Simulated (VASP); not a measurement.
Set up this calculation in VASP 6.6.1, as the native input.

| Property | Result |
| --- | --- |
| Task | single point |
| Functional | PBE |
| Potentials or basis | VASP PAW PBE potentials, release 64 (Mg, O) |
| Cutoff | 600 eV |
| k mesh | 9 × 9 × 9 |
| Occupations | gaussian, width 0.1 eV |
| Spin | no spin polarisation |
| Dipole correction | no |
| Further INCAR settings | ALGO = Normal; EDIFF = 1e-06; NBANDS = 11 |

The structure of MgO lies in POSCAR:

```
MgO
1.0
    1.5627579600      0.9022587300      2.5924646200
   -1.5627579600      0.9022587300      2.5924646200
    0.0000000000     -1.8045174600      2.5924646200
Mg O
1 1
Direct
    0.0000000000      0.0000000000      0.0000000000
    0.5000000000      0.5000000000      0.5000000000
```

These files were run (other wordings do the same):

INCAR

```
PREC = Accurate ; ENCUT = 600
EDIFF = 1E-6 ; ISMEAR = 0
SIGMA = 0.1 ; LREAL = False
LASPH = True ; NELM = 120
ALGO = Normal ; ISIF = 2
LWAVE = False ; LCHARG = False
GGA = PE ; NBANDS = 11
GGA_COMPAT = False
```

KPOINTS

```
regular mesh
0
Gamma
  9 9 9
```

Potentials or basis: VASP PAW PBE potentials, release 64 (Mg, O).

Launch:

```bash
$ cat potpaw_PBE.64/Mg/POTCAR potpaw_PBE.64/O/POTCAR > POTCAR
$ mpirun -np 1 vasp_std > vasp.out
```

Results of the run:

```
Pressure               : -15.8 GPa
Band gap on the k mesh : 3.28 eV
```

Caveat: the cell stands under tension.

Wall time 29 s on 1 thread of Intel(R) Xeon(R) Processor (Emerald Rapids), on a shared host, peak memory 0.17 GiB.
